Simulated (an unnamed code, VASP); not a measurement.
# Al4O in VASP and in the unnamed code

```xyz
10
Lattice="-1.4512 -2.5208 -0.0082 -4.4195 2.5483 0.6182 1.3443 -0.7354 -10.1664" Properties=species:S:1:pos:R:3 pbc="T T T"
Al   -1.6266    0.1235   -5.8875
Al   -0.1263   -2.4201   -6.2731
Al   -4.4001    1.7121   -3.2833
Al   -2.8997   -0.8315   -3.6688
Al   -3.6703    2.9597   -0.6194
Al   -2.5158    0.6174   -1.3869
Al   -2.0106   -1.3253   -8.1695
Al   -0.8561   -3.6676   -8.9371
O    -3.5406   -0.4393   -8.8092
O     0.3585   -1.0041  -10.9135
```

Change from the starting cell: cell x2, atoms moved at random (sigma 0.1 Å) and cell strained at random (1.5 %), then relaxed without symmetry.

Alike in both runs: functional PBE; k mesh 8 × 6 × 2; occupations gaussian, width 0.2 eV; no spin polarisation.

The unnamed code relaxed the structure, and its values are those at the end. VASP's run is a single point on that final structure, the one shown.

|  | VASP | unnamed code |
| --- | --- | --- |
| version | VASP 6.6.1 | unnamed code |
| potentials or method | VASP PAW PBE potentials, release 64 (Al, O), cutoff 520 eV | scalar-relativistic, plane waves, PAW |
| valence electrons in the cell | 36 | 36 |

VASP gave:

- gap on the k mesh at the Fermi level (eV): none
- pressure (GPa): -0.1
- rms of the force components (eV/Å): 0.007

Task: Which values does the unnamed code return?

Result: gap on the k mesh at the Fermi level (eV): none; pressure (GPa): 0.0; rms of the force components (eV/Å): 0.004.

A gap of «none» marks a metal or a gap that the smearing closes. The functional is the same, so the differences come from potentials, cutoffs and numerics.

Run times:

- unnamed code: 183 s of wall time on 1 thread of an AMD EPYC 9R45 (Zen 5), started by `dft run input.yaml --threads 1 --pin off --max-ram 2560MiB --backend cpu --events-out ev --progress --plain --runs-dir out`.

Each run was timed once on a shared host, so it is rough. The unnamed code's time covers its whole relaxation, of 27 steps. The unnamed code was a development build. These times show the scale of the cost.
